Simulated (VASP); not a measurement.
# Sb in VASP: a series of runs

Sb is run at these levels: PBE+D3(BJ); tasks: single point.

All numbers are computed with VASP 6.6.1; they aren't measurements. Logs are shortened: lines on timing, memory, paths and dates and some standing lists are left out, and cuts for length are marked.

## (1) The cell of the first run

The structure is trigonal, space group R-3m (No. 166). Conventional cell: a = 4.308 Å, b = 4.308 Å, c = 11.274 Å, α = 90.00°, β = 90.00°, γ = 120.00°. Sb (site symmetry 3m) has 6 Sb at 2.91 to 3.35 Å within 3.8 Å.

## (2) Single point, PBE+D3(BJ)

Contents of INCAR:

```
  PREC = Accurate
  ENCUT = 500
  EDIFF = 1E-6
  ISMEAR = -1
  SIGMA = 0.01
  LREAL = F
  LASPH = T
  NELM = 120
  ALGO = Normal
  ISIF = 2
  LWAVE = F
  LCHARG = F
  GGA = PE
  IVDW = 12
  NBANDS = 12
  GGA_COMPAT = F
```

Contents of KPOINTS:

```
Automatic mesh
0
Gamma
  7 7 7
  0.5 0.5 0.5
```

Contents of POSCAR:

```
Sb
1.0
    2.1542000000      1.2437280000      3.7580000000
   -2.1542000000      1.2437280000      3.7580000000
    0.0000000000     -2.4874560000      3.7580000000
Sb
2
Direct
    0.2334900000      0.2334900000      0.2334900000
    0.7665100000      0.7665100000      0.7665100000
```

Potentials or basis: VASP PAW PBE potentials, release 64 (Sb).

Launch:

```bash
$ cat potpaw_PBE.64/Sb/POTCAR > POTCAR
$ mpirun -np 1 vasp_std > vasp.out
```

OUTCAR:

```text
PREC = Accurate
   ENCUT = 500
   EDIFF = 1E-6
   ISMEAR = -1
   LREAL = F
   LASPH = T
   NELM = 120
   ISIF = 2
   GGA = PE
   IVDW = 12
 IVDW          = 12

 ion  position               nearest neighbor table
   1  0.233  0.233  0.233-   2 2.91   2 2.91   2 2.91   2 3.35   2 3.35   2 3.35
   2  0.767  0.767  0.767-   1 2.91   1 2.91   1 2.91   1 3.35   1 3.35   1 3.35

  LATTYP: Found a trigonal (rhomboedric) cell.
 ALAT       =     4.5066618442
 COS(alpha) =     0.5430253418

  Lattice vectors:

 A1 = (   2.1542000000,   1.2437280000,   3.7580000000)
 A2 = (  -2.1542000000,   1.2437280000,   3.7580000000)
 A3 = (   0.0000000000,  -2.4874560000,   3.7580000000)

Analysis of symmetry for initial positions (statically):
=====================================================================
 Subroutine PRICEL returns:
 Original cell was already a primitive cell.

 Routine SETGRP: Setting up the symmetry group for a
 trigonal (rhombohedral) supercell.

 Subroutine GETGRP returns: Found 12 space group operations
 (whereof 12 operations were pure point group operations)
 out of a pool of 12 trial point group operations.

The static configuration has the point symmetry D_3d.

Analysis of symmetry for dynamics (positions and initial velocities):
=====================================================================
 Subroutine PRICEL returns:
 Original cell was already a primitive cell.

 Routine SETGRP: Setting up the symmetry group for a
 trigonal (rhombohedral) supercell.

 Subroutine GETGRP returns: Found 12 space group operations
 (whereof 12 operations were pure point group operations)
 out of a pool of 12 trial point group operations.

The dynamic configuration has the point symmetry D_3d.

 Subroutine INISYM returns: Found 12 space group operations
 (whereof 12 operations are pure point group operations),
 and found     1 'primitive' translations

----------------------------------------------------------------------------------------

                                     Primitive cell

  volume of cell :      60.4115

  direct lattice vectors                    reciprocal lattice vectors
     2.154200000  1.243728000  3.758000000     0.232104726  0.134005720  0.088699663
    -2.154200000  1.243728000  3.758000000    -0.232104726  0.134005720  0.088699663
     0.000000000 -2.487456000  3.758000000     0.000000000 -0.268011441  0.088699663

  length of vectors
     4.506661844  4.506661844  4.506661886     0.282307929  0.282307929  0.282307922

  position of ions in fractional coordinates (direct lattice)
     0.233490000  0.233490000  0.233490000
[... 90 lines left out ...]
   NUPDOWN=      -1.0000    fix difference up-down
   EMIN   =  10.00;   EMAX   =-10.00  energy-range for DOS
   EFERMI =   0.00;   METHOD = LEGACY
   ISMEAR =    -1;   SIGMA  =   0.01  broadening in eV -4-tet -1-fermi 0-gaus
   EFERMI_NEDOS =   21; number of points for ismear=-14 and -15
   IALGO  =     38    algorithm
   IMIX   =      4    mixing-type and parameters
     AMIX     =   0.40;   BMIX     =  1.00
     AMIX_MAG =   1.60;   BMIX_MAG =  1.00
  volume/ion in A,a.u.               =      30.21       203.84
  Fermi-wavevector in a.u.,A,eV,Ry     =   0.898880  1.698637 10.993305  0.807985
  Thomas-Fermi vector in A             =   2.021644
   LORBIT       =      0    0 simple, 1 ext, 2 COOP (PROOUT), +10 PAW based schemes
   GGA     = PE    functional components
   LHFCALC =     F    Hartree Fock is set to
   AEXX    =    0.0000 exact exchange contribution
   IVDW    =    12    specifies the selected vdW correction
   LEPSILON=     F    determine dielectric tensor
   LRPA    =     F    only Hartree local field effects (RPA)
 non-spin polarized calculation
  energy-cutoff  :      500.00
  volume of cell :       60.41
 maximum number of plane-waves:      1545
 NGX is ok and might be reduce to    36

 number of electron      10.0000000 magnetization

 Free energy of the ion-electron system (eV)
  ---------------------------------------------------
  ext. energy  EPLUGINS =         0.00000000
  ---------------------------------------------------
  free energy    TOTEN  =        -8.25869947 eV

  energy without entropy =       -8.25846595  energy(sigma->0) =       -8.25858271

 E-fermi :   7.4192     XC(G=0):  -9.5302

 val. band max:        7.4024707414   @ k =   0.3571   0.2143   0.2143
 cond. band min:       7.4202207498   @ k =   0.5000   0.5000   0.5000
 fundamental gap:      0.0177500084
 Fermi energy:         7.4191926923

 k-point     1 :       0.0714    0.0714    0.0714
  band No.  band energies     occupation
      1      -5.3907      2.00000
      2       2.1862      2.00000
      3       5.4423      2.00000
      4       5.4963      2.00000
      5       5.4963      2.00000
      6       9.3213      0.00000
      7       9.8100      0.00000
      8       9.8100      0.00000
      9      12.3428      0.00000
     10      12.4234      0.00000
     11      12.4234      0.00000
     12      14.1725      0.00000
[... 331 lines left out ...]
 k-point    24 :      -0.2143   -0.3571    0.0714
  band No.  band energies     occupation
      1      -3.8520      2.00000
      2      -0.5340      2.00000
      3       3.2801      2.00000
      4       4.2362      2.00000
      5       4.6281      2.00000
      6       9.4927      0.00000
      7      10.3176      0.00000
      8      10.6502      0.00000
      9      11.7866      0.00000
     10      15.3393      0.00000
     11      15.9214      0.00000
     12      16.5647      0.00000

 [... further k-points ...]

------------------------ aborting loop because EDIFF is reached ----------------------------------------

 Edisp (eV)   -0.94507

 E8    (eV) :    -0.4410

  FORCE on cell =-STRESS in cart. coord.  units (eV):
  Direction    XX          YY          ZZ          XY          YZ          ZX
  --------------------------------------------------------------------------------------
  -------------------------------------------------------------------------------------
  Total       0.18772     0.18772    -0.10452    -0.00000     0.00000     0.00000
  in kB       4.97846     4.97846    -2.77188    -0.00000     0.00000     0.00000
  external pressure =        2.40 kB  Pullay stress =        0.00 kB

 VOLUME and BASIS-vectors are now :
 -----------------------------------------------------------------------------
  energy-cutoff  :      500.00
  volume of cell :       60.41
      direct lattice vectors                 reciprocal lattice vectors
     2.154200000  1.243728000  3.758000000     0.232104726  0.134005720  0.088699663
    -2.154200000  1.243728000  3.758000000    -0.232104726  0.134005720  0.088699663
     0.000000000 -2.487456000  3.758000000     0.000000000 -0.268011441  0.088699663

 POSITION                                       TOTAL-FORCE (eV/Angst)
 -----------------------------------------------------------------------------------
      0.00000      0.00000      2.63237         0.000000      0.000000      0.157709
      0.00000      0.00000      8.64163         0.000000     -0.000000     -0.157709
 -----------------------------------------------------------------------------------
    total drift:                                0.000000     -0.000000     -0.000000

  FREE ENERGIE OF THE ION-ELECTRON SYSTEM (eV)
  ---------------------------------------------------
  free  energy   TOTEN  =        -9.2037732904 eV

  energy  without entropy=       -9.2035397691  energy(sigma->0) =       -9.20365653
```

OSZICAR:

```text
N       E                     dE             d eps       ncg     rms          rms(c)
DAV:   1     0.335494380308E+02    0.33549E+02   -0.34653E+03  1056   0.630E+02
DAV:   2    -0.638584671748E+01   -0.39935E+02   -0.38746E+02  1360   0.106E+02
DAV:   3    -0.824334955174E+01   -0.18575E+01   -0.18416E+01  1328   0.250E+01
DAV:   4    -0.826018688513E+01   -0.16837E-01   -0.16835E-01  1228   0.281E+00
DAV:   5    -0.826038347364E+01   -0.19659E-03   -0.19659E-03  1288   0.341E-01    0.302E+00
DAV:   6    -0.825909424404E+01    0.12892E-02   -0.22863E-03  1248   0.322E-01    0.182E+00
DAV:   7    -0.825854412426E+01    0.55012E-03   -0.57491E-03  1212   0.497E-01    0.769E-02
DAV:   8    -0.825867314743E+01   -0.12902E-03   -0.14547E-04  1308   0.757E-02    0.204E-02
DAV:   9    -0.825869790195E+01   -0.24755E-04   -0.29375E-05  1212   0.323E-02    0.418E-03
DAV:  10    -0.825869927858E+01   -0.13766E-05   -0.19700E-06  1240   0.801E-03    0.967E-04
DAV:  11    -0.825869947457E+01   -0.19599E-06   -0.18835E-07   724   0.262E-03
   1 F= -.92037733E+01 E0= -.92036565E+01  d E =-.233521E-03
```

It took 24 s on 1 thread of Intel Xeon Platinum 8259CL at 2.50GHz (Skylake/Cascade Lake), shared host; peak memory 0.21 GiB.

What came out:

| Item | Value |
| --- | --- |
| Free energy | -9.2038 eV |
| Pressure | 0.2 GPa |
| Largest force | 0.158 eV/Å |
| Dispersion energy per atom | -0.473 eV |

Forces on the atoms (eV/Å):
```
Sb   0.000  0.000  0.158
Sb   0.000  0.000 -0.158
```

Stress tensor (GPa, compression positive):
```
 0.50  0.00  0.00
 0.00  0.50  0.00
 0.00  0.00 -0.28
```

Levels at points of the mesh, in eV from the Fermi level:
```
           k point  band 2  band 3  band 4  band 5  band 6  band 7  band 8  band 9
(0.50, 0.50, 0.50)   -9.11   -1.45   -1.45   -0.61    0.00    0.00    1.00    6.86
```

Caveat: three body term missing; spin-orbit coupling is left out, which moves the levels of the heavy elements.

## (3) Single point, PBE+D3(BJ)

Contents of INCAR:

```
SYSTEM = Sb
ALGO = Normal
EDIFF = 1E-6
ENCUT = 500
GGA = PE
GGA_COMPAT = .FALSE.
ISIF = 2
ISMEAR = -1
IVDW = 12
LASPH = .TRUE.
LCHARG = .FALSE.
LREAL = .FALSE.
LWAVE = .FALSE.
NBANDS = 12
NELM = 120
PREC = Accurate
SIGMA = 0.01
```

KPOINTS is that of step 2.

Contents of POSCAR:

```
Sb
1.0
    2.1542000434      1.2437279749      3.7580000000
   -2.1542000434      1.2437279749      3.7580000000
    0.0000000000     -2.4874559499      3.7580000000
Sb
2
Direct
    0.2326506111      0.2399443814      0.2377345092
    0.7617576402      0.7691104629      0.7654363999
```

Potentials or basis: VASP PAW PBE potentials, release 64 (Sb).

Launch:

```bash
$ cat potpaw_PBE.64/Sb/POTCAR > POTCAR
$ mpirun -np 1 vasp_std > vasp.out
```

OUTCAR:

```text
SYSTEM = Sb
   EDIFF = 1E-6
   ENCUT = 500
   GGA = PE
   ISIF = 2
   ISMEAR = -1
   IVDW = 12
   LASPH = .TRUE.
   LREAL = .FALSE.
   NELM = 120
   PREC = Accurate
 IVDW          = 12

 ion  position               nearest neighbor table
   1  0.233  0.240  0.238-   2 2.93   2 2.94   2 2.94   2 3.32   2 3.32   2 3.32
   2  0.762  0.769  0.765-   1 2.93   1 2.94   1 2.94   1 3.32   1 3.32   1 3.32

  LATTYP: Found a trigonal (rhomboedric) cell.
 ALAT       =     4.5066618580
 COS(alpha) =     0.5430253496

  Lattice vectors:

 A1 = (   2.1542000434,   1.2437279749,   3.7580000000)
 A2 = (  -2.1542000434,   1.2437279749,   3.7580000000)
 A3 = (   0.0000000000,  -2.4874559499,   3.7580000000)

Analysis of symmetry for initial positions (statically):
=====================================================================
 Subroutine PRICEL returns:
 Original cell was already a primitive cell.

 Routine SETGRP: Setting up the symmetry group for a
 trigonal (rhombohedral) supercell.

 Subroutine GETGRP returns: Found  2 space group operations
 (whereof  1 operations were pure point group operations)
 out of a pool of 12 trial point group operations.

The static configuration has the point symmetry C_1 .
 The point group associated with its full space group is S_2 .

Analysis of symmetry for dynamics (positions and initial velocities):
=====================================================================
 Subroutine PRICEL returns:
 Original cell was already a primitive cell.

 Routine SETGRP: Setting up the symmetry group for a
 trigonal (rhombohedral) supercell.

 Subroutine GETGRP returns: Found  2 space group operations
 (whereof  1 operations were pure point group operations)
 out of a pool of 12 trial point group operations.

The dynamic configuration has the point symmetry C_1 .
 The point group associated with its full space group is S_2 .

 Subroutine INISYM returns: Found  2 space group operations
 (whereof  1 operations are pure point group operations),
 and found     1 'primitive' translations

----------------------------------------------------------------------------------------

                                     Primitive cell

[... 123 lines left out ...]
  volume of cell :       60.41
 maximum number of plane-waves:      1545
 NGX is ok and might be reduce to    36

 number of electron      10.0000000 magnetization

 Free energy of the ion-electron system (eV)
  ---------------------------------------------------
  ext. energy  EPLUGINS =         0.00000000
  ---------------------------------------------------
  free energy    TOTEN  =        -8.26173955 eV

  energy without entropy =       -8.26148625  energy(sigma->0) =       -8.26161290

 E-fermi :   7.3769     XC(G=0):  -9.5399

 val. band max:        7.3738893551   @ k =   0.0714  -0.0714   0.5000
 cond. band min:       7.4233678507   @ k =   0.2143   0.3571   0.2143
 fundamental gap:      0.0494784956
 Fermi energy:         7.3768816468

 k-point     1 :       0.0714    0.0714    0.0714
  band No.  band energies     occupation
      1      -5.3566      2.00000
      2       2.1406      2.00000
      3       5.3744      2.00000
      4       5.5351      2.00000
      5       5.5442      2.00000
      6       9.4867      0.00000
      7       9.8298      0.00000
      8       9.8443      0.00000
      9      12.1837      0.00000
     10      12.3689      0.00000
     11      12.3772      0.00000
     12      14.1909      0.00000
[... 331 lines left out ...]
 k-point    24 :      -0.3571   -0.0714   -0.2143
  band No.  band energies     occupation
      1      -4.3985      2.00000
      2       0.0019      2.00000
      3       3.8555      2.00000
      4       4.7514      2.00000
      5       5.8275      2.00000
      6       8.9822      0.00000
      7       9.5433      0.00000
      8      10.4849      0.00000
      9      11.3489      0.00000
     10      14.3200      0.00000
     11      14.7717      0.00000
     12      15.7764      0.00000

 [... further k-points ...]

------------------------ aborting loop because EDIFF is reached ----------------------------------------

 Edisp (eV)   -0.94502

 E8    (eV) :    -0.4409

  FORCE on cell =-STRESS in cart. coord.  units (eV):
  Direction    XX          YY          ZZ          XY          YZ          ZX
  --------------------------------------------------------------------------------------
  -------------------------------------------------------------------------------------
  Total      -0.19318    -0.18394    -0.27708     0.00016     0.00658    -0.00026
  in kB      -5.12338    -4.87839    -7.34852     0.00430     0.17464    -0.00685
  external pressure =       -5.78 kB  Pullay stress =        0.00 kB

 VOLUME and BASIS-vectors are now :
 -----------------------------------------------------------------------------
  energy-cutoff  :      500.00
  volume of cell :       60.41
      direct lattice vectors                 reciprocal lattice vectors
     2.154200043  1.243727975  3.758000000     0.232104721  0.134005723  0.088699663
    -2.154200043  1.243727975  3.758000000    -0.232104721  0.134005723  0.088699663
     0.000000000 -2.487455950  3.758000000     0.000000000 -0.268011446  0.088699663

 POSITION                                       TOTAL-FORCE (eV/Angst)
 -----------------------------------------------------------------------------------
     -0.01571     -0.00357      2.66942        -0.000297      0.008210     -0.003909
     -0.01584     -0.00001      8.62951         0.000297     -0.008210      0.003909
 -----------------------------------------------------------------------------------
    total drift:                               -0.000000     -0.000000      0.000000

  FREE ENERGIE OF THE ION-ELECTRON SYSTEM (eV)
  ---------------------------------------------------
  free  energy   TOTEN  =        -9.2067603047 eV

  energy  without entropy=       -9.2065070084  energy(sigma->0) =       -9.20663366
```

stdout:

```text
POSCAR found type information on POSCAR Sb
 POSCAR found :  1 types and       2 ions
 scaLAPACK will be used
 LDA part: xc-table for (Slater+PW92), standard interpolation
 POSCAR, INCAR and KPOINTS ok, starting setup
 FFT: planning ... GRIDC
 FFT: planning ... GRID_SOFT
 FFT: planning ... GRID
 WAVECAR not read
 entering main loop
```

Run time: 87 s. Hardware: 1 thread of Intel Xeon Platinum 8259CL at 2.50GHz (Skylake/Cascade Lake), shared host; peak memory 0.27 GiB.

Results:

- Free energy: -9.2068 eV
- Pressure: -0.6 GPa
- Largest force: 0.009 eV/Å
- Band gap on the k mesh: zero (bands 5 and 6 overlap by 0.10 eV)
- Dispersion energy per atom: -0.473 eV

Forces in eV/Å, atoms in the order of the input:
```
Sb   0.000  0.008 -0.004
Sb   0.000 -0.008  0.004
```

Stress tensor (GPa, compression positive):
```
-0.51  0.00  0.00
 0.00 -0.49  0.02
 0.00  0.02 -0.73
```

Caveat: three body term missing; spin-orbit coupling is left out, which moves the levels of the heavy elements.

The gap in the log of VASP goes by the Fermi energy; the results here count the filled bands.